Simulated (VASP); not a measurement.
Write the native input for VASP 6.6.1 that does the following.

```yaml
Task: single point
Functional: PBE
Potentials_or_basis: VASP PAW PBE potentials, release 64 (Ca_sv, Sc_sv)
Cutoff: 520 eV
k_mesh: 6 × 6 × 4
Occupations: gaussian, width 0.1 eV
Spin: no spin polarisation
Dipole_correction: no
Further_INCAR_settings: ALGO = Normal; EDIFF = 1e-06; NBANDS = 22
```

The structure of Ca2Sc lies in POSCAR:

```
Ca2Sc
1.0
    3.8673294100      0.0000000000      0.0000000000
   -1.9336647000      3.3492055100      0.0000000000
    0.0000000000      0.0000000000      4.4817818300
Ca Sc
2 1
Direct
    0.3333333300      0.6666666700      0.5000000000
    0.6666666700      0.3333333300      0.5000000000
    0.0000000000      0.0000000000      0.0000000000
```

The cell was generated, and may not be a known phase.

One way to write it, as run:

INCAR

```
SYSTEM = Ca2Sc
ALGO     = Normal         ! electronic algorithm
EDIFF    = 1E-6           ! SCF threshold, eV
ENCUT    = 520            ! plane-wave cutoff, eV
GGA      = PE             ! functional
ISIF     = 2              ! what is computed and relaxed
ISMEAR   = 0              ! smearing method
LASPH    = .True.         ! aspherical terms in the spheres
LCHARG   = .False.        ! write CHGCAR
LREAL    = .False.        ! projectors in reciprocal space
LWAVE    = .False.        ! write WAVECAR
NBANDS   = 22             ! bands
NELM     = 100            ! most SCF steps
PREC     = Accurate       ! precision mode
SIGMA    = 0.1            ! smearing width, eV
```

KPOINTS

```
k-points
0
Gamma
  6 6 4
  0 0 0
```

Potentials or basis: VASP PAW PBE potentials, release 64 (Ca_sv, Sc_sv).

Run with:

```console
$ cat potpaw_PBE.64/Ca_sv/POTCAR potpaw_PBE.64/Sc_sv/POTCAR > POTCAR
$ mpirun -np 1 vasp_std > vasp.out
```

It gave:

```
Pressure               : 32.7 GPa
Band gap on the k mesh : zero (an odd number of electrons rules out a gap without spin polarisation)
```

Caveat: the stress differs along the axes, from 16 to 41 GPa.

Wall time 18 s on 1 thread of Intel(R) Xeon(R) 6975P-C (Granite Rapids) (shared host), peak memory 0.19 GiB.
